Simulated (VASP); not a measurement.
A run of VASP 6.6.1 is set up as follows.

The input INCAR:

```
PREC     = Accurate       # precision mode
ENCUT    = 500            # plane-wave cutoff, eV
EDIFF    = 1E-6           # SCF threshold, eV
ISMEAR   = -1             # smearing method
SIGMA    = 0.1            # smearing width, eV
LREAL    = False          # projectors in reciprocal space
LASPH    = True           # aspherical terms in the spheres
NELM     = 200            # most SCF steps
ALGO     = Normal         # electronic algorithm
ISIF     = 2              # what is computed and relaxed
LWAVE    = False          # write WAVECAR
LCHARG   = True           # write CHGCAR
MAGMOM   = 0 0 0          # initial moments
LORBIT   = 11             # projections on sites
LSORBIT  = True           # spin-orbit coupling
GGA_COMPAT= False        
LORBMOM  = True         
LMAXMIX  = 4              # l up to which the mixer works
GGA      = RP             # functional
LVHAR    = True         
NBANDS   = 26             # bands
```

Contents of KPOINTS:

```
regular mesh
0
Gamma
  14 14 14
```

POSCAR

```
Rh
1.0
    0.0000000000      1.9279397439      1.9279397439
    1.9279397439      0.0000000000      1.9279397439
    1.9279397439      1.9279397439      0.0000000000
Rh
1
Direct
    0.0000000000      0.0000000000      0.0000000000
```

Potentials or basis: VASP PAW PBE potentials, release 64 (Rh_pv).

Command:

```sh
$ cat potpaw_PBE.64/Rh_pv/POTCAR > POTCAR
$ mpirun -np 1 vasp_ncl > vasp.out
```

Q: Predict the net moment.

A: 0.00 μB per cell.

Q: What does it give for the pressure?

A: 0.5 GPa.

Moments on the atoms (μB; x, y, z):
```
Rh  0.00 0.00 0.00
```

Caveat: the PAW data sets were made with another functional, which shifts forces and pressure a little.

Time and hardware: the RPBE single point with spin-orbit coupling behind this took 49 s of wall time on one MPI rank of Intel Xeon 8481C. The host was shared, so the time is rough.
